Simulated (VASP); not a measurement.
Write the native input for VASP 6.6.1 that does the following.

- Task: single point
- Functional: PBE
- Potentials or basis: VASP PAW PBE potentials, release 64 (Pb_d, S)
- Cutoff: 500 eV
- k mesh: 10 × 10 × 10
- Occupations: gaussian, width 0.02 eV
- Spin: no spin polarisation
- Dipole correction: no
- Further INCAR settings: ALGO = Normal; EDIFF = 1e-06; NBANDS = 17

The structure of PbS lies in POSCAR:

```
PbS
1.0
    0.0000000000      3.0044371383      3.0044371383
    3.0044371383      0.0000000000      3.0044371383
    3.0044371383      3.0044371383      0.0000000000
Pb S
1 1
Direct
    0.0000000000      0.0000000000      0.0000000000
    0.5000000000      0.5000000000      0.5000000000
```

The input as run:

INCAR

```
SYSTEM = PbS
PREC = Accurate
ENCUT = 500
EDIFF = 1E-6
ISMEAR = 0
SIGMA = 0.02
LREAL = .False.
LASPH = .True.
NELM = 120
ALGO = Normal
ISIF = 2
LWAVE = .False.
LCHARG = .False.
GGA = PE
NBANDS = 17
GGA_COMPAT = .False.
```

KPOINTS

```
Automatic mesh
0
Gamma
  10 10 10
  0 0 0
```

Potentials or basis: VASP PAW PBE potentials, release 64 (Pb_d, S).

The run is started by

```sh
$ cat potpaw_PBE.64/Pb_d/POTCAR potpaw_PBE.64/S/POTCAR > POTCAR
$ mpirun -np 1 vasp_std > vasp.out
```

It gave:

| Property | Result |
| --- | --- |
| Pressure | -0.1 GPa |
| Band gap on the k mesh | 0.50 eV |

Caveat: spin-orbit coupling is left out, which moves the levels of the heavy elements.

Run time: 35 s on 1 thread of Intel Xeon 8481C (shared host), peak memory 0.19 GiB.
